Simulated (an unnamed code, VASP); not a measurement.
**Ca: VASP beside the unnamed code**

INCAR

```
SYSTEM = Ca
ALGO = Normal
EDIFF = 1E-6
ENCUT = 520
GGA = CA
ISIF = 2
ISMEAR = -1
LASPH = .True.
LCHARG = .False.
LREAL = .False.
LWAVE = .False.
NBANDS = 11
NELM = 100
PREC = Accurate
SIGMA = 0.1
```

The input KPOINTS:

```
k-points
0
Gamma
  8 8 8
  0 0 0
```

File POSCAR:

```
Ca
1.0
    0.0000000000      2.6714532750      2.6714532750
    2.6714532750      0.0000000000      2.6714532750
    2.6714532750      2.6714532750      0.0000000000
Ca
1
Direct
    0.0000000000      0.0000000000      0.0000000000
```

Input for the unnamed code:

```yaml
crystal:
  lattice:
    - [0.0, 2.671453275, 2.671453275]
    - [2.671453275, 0.0, 2.671453275]
    - [2.671453275, 2.671453275, 0.0]
  atoms:
    - { symbol: Ca, position: [0.0, 0.0, 0.0] }
hamiltonian:
  xc: lda
  pseudopotentials:
    kind: paw
    paw:
      Ca: "pseudopotentials/Ca.paw"
basis:
  ecutwfc: 420
  fft_grid_basis: typed
kpoints:
  mp_grid: { grid: [8, 8, 8], shift: [0, 0, 0] }
magnetization:
  spin_polarized: false
scf:
  occupations: { method: fermi_dirac, width: 0.1 }
  lower_state_search: "off"
output:
  stress: true
```

Alike in both runs: task single point; functional LDA; k mesh 8 × 8 × 8; occupations fermi-dirac, width 0.1 eV; no spin polarisation.

```csv
,VASP,unnamed code
version,VASP 6.6.1,unnamed code
potentials or method,"VASP PAW LDA potentials, release 64 (Ca_sv), cutoff 520 eV","plane waves (420 eV) with PAW, scalar-relativistic"
valence electrons in the cell,10,10
```

|  | VASP | unnamed code | unnamed code less VASP |
| --- | --- | --- | --- |
| pressure (GPa) | 0.0 | 0.0 | 0.00 |

LDA's correlation is that of Perdew and Zunger in VASP and of Perdew and Wang (1992) in the unnamed code.

Run times:

|  | VASP | unnamed code |
| --- | --- | --- |
| wall time | not given | 0.25 s |
| run on | 1 core | 2 threads |
| processor | Intel Xeon 6975P-C (Granite Rapids) | Intel Xeon 6975P-C (Granite Rapids) |
| launch command | `mpirun -np 1 vasp_std > vasp.out` | `dft run input.yaml --threads 2 --pin off --max-ram 5120MiB --backend cpu --events-out ev --progress --plain --runs-dir out` |

Each time is that of a single run on a shared host, so it is rough. A run may also have computed things that aren't shown. The unnamed code was a development build. These times show the scale of the cost.
